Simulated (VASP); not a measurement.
Crystal: BaCaS2.

```
Ca Ba S
1.0
     2.13736    1.23401    7.04183
    -2.13736    1.23401    7.04183
     0.00000   -2.46801    7.04183
Ca Ba S
1 1 2
Direct
  0.00000 0.00000 0.00000
  0.50000 0.50000 0.50000
  0.25909 0.25909 0.25909
  0.74091 0.74091 0.74091
```

Base run:

* Program: VASP 6.6.1
* Functional: PBE
* Potentials or basis: VASP PAW PBE potentials, release 64 (Ca_sv, Ba_sv, S)
* Cutoff: 520 eV
* k mesh: 6 × 6 × 6
* Occupations: gaussian, width 0.01 eV
* Spin: no spin polarisation

Its results: band gap on the k mesh 2.05 eV (least direct gap 2.50 eV); pressure 0.7 GPa; largest force 0.032 eV/Å.

The run is repeated on the same cell with these changes: functional from PBE to r2SCAN. What comes out?

Band gap on the k mesh 2.43 eV (least direct gap 2.89 eV); pressure 0.5 GPa; largest force 0.057 eV/Å.

Caveats: spin-orbit coupling is left out, which moves the levels of the heavy elements; the PAW data sets were made with another functional, which shifts forces and pressure a little (at least some runs).

A k mesh can miss the band edges.

Wall-clock times with 4 atoms in the input: PBE single point, 2.9 min; r2SCAN single point, 10 min. They ran on one MPI rank of Intel Xeon Platinum 8559C (Emerald Rapids). Launch command: `mpirun -np 1 vasp_std > vasp.out`. The times give a sense of scale, and aren't a controlled comparison. The hosts were shared, so the times are rough.
